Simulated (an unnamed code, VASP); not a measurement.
## One calculation of Ba3B2, two programs

```
Ba B
1.0
    -2.80990    2.88567    3.83980
     2.80990   -2.88567    3.83980
     2.80990    2.88567   -3.83980
Ba B
3 2
Direct
  0.23041 0.73041 0.50000
  0.76959 0.26959 0.50000
  0.50000 0.50000 0.00000
  0.00000 0.16398 0.16398
  0.00000 0.83602 0.83602
```

Alike in both runs: task relaxation of cell and atoms; functional PBE; k mesh 4 × 4 × 4; occupations gaussian, width 0.1 eV; no spin polarisation.

```csv
,VASP,unnamed code
version,VASP 6.6.1,unnamed code
potentials or method,"VASP PAW PBE potentials, release 64 (Ba_sv, B)","scalar-relativistic, plane waves, PAW"
plane-wave cutoff (eV),600,420
valence electrons in the cell,36,36
```

```csv
,VASP,unnamed code,unnamed code less VASP
"gap on the k mesh at the Fermi level, each at its own relaxed structure (eV)",none,none,-
relaxed volume (Å³/atom),37.44,39.34,+1.896
relaxed length of the cell vector where the two differ most in proportion (Å),7.808,8.252,+0.4438
```

A gap of «none» marks a metal or a gap that the smearing closes. One of these differences is far larger than is usual between the two programs; its cause wasn't traced.

The k mesh is coarse, so the values compare programs but aren't converged. Neither program's run includes spin-orbit coupling. Noted on VASP's run: the volume moved by over 15 %.

Run times:

- unnamed code: 39 s of wall time on 1 thread of an AMD EPYC 9R45 (Zen 5), started by `dft run input.yaml --threads 1 --pin off --max-ram 2560MiB --backend cpu --events-out ev --progress --plain --runs-dir out`.

Each time is that of a single run on a host shared with other jobs, which can slow it. The unnamed code's time covers its whole relaxation, of 29 steps. The unnamed code was a development build. These times show the scale of the cost.
